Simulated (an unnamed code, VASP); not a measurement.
## One calculation of H3CCl, two programs

```
C Cl H
1.0
    14.00000    0.00000    0.00000
     0.00000   14.50000    0.00000
     0.00000    0.00000   15.00000
C Cl H
1 1 3
Cartesian
  6.3158 7.0712 7.4450
  8.1025 7.1723 7.4812
  6.0225 6.4253 6.6131
  5.9736 6.6508 8.3945
  5.9148 8.0789 7.3064
```

Alike in both runs: functional PBE; dispersion D3(BJ); k mesh 1 × 1 × 1; occupations gaussian, width 0.005 eV; no spin polarisation.

The unnamed code relaxed the structure, and its values are those at the end. VASP's run is a single point on that final structure, the one shown.

```csv
,VASP,unnamed code
version,VASP 6.6.1,unnamed code
potentials or method,"VASP PAW PBE potentials, release 64 (C, Cl, H)","scalar-relativistic, plane waves, PAW"
plane-wave cutoff (eV),520,420
valence electrons in the cell,14,14
```

```csv
,VASP,unnamed code,unnamed code less VASP
gap on the k mesh at the Fermi level (eV),6.23,6.20,-0.031
rms of the force components (eV/Å),0.038,0.001,-0.0367
```

Cost of the runs:

|  | unnamed code | VASP |
| --- | --- | --- |
| wall time | 9.3 s | not given |
| run on | 4 threads | 1 core |
| processor | Intel Xeon 6975P-C (Granite Rapids) | AMD EPYC 7571 |
| launch command | `dft run input.yaml --threads 4 --pin off --max-ram 11264MiB --backend cpu --events-out ev --progress --plain --runs-dir out` | `mpirun -np 1 vasp_gam > vasp.out` |

Each time is that of a single run on a host shared with other jobs, which can slow it. The unnamed code's time covers its whole relaxation, of 5 steps. The unnamed code was a development build.
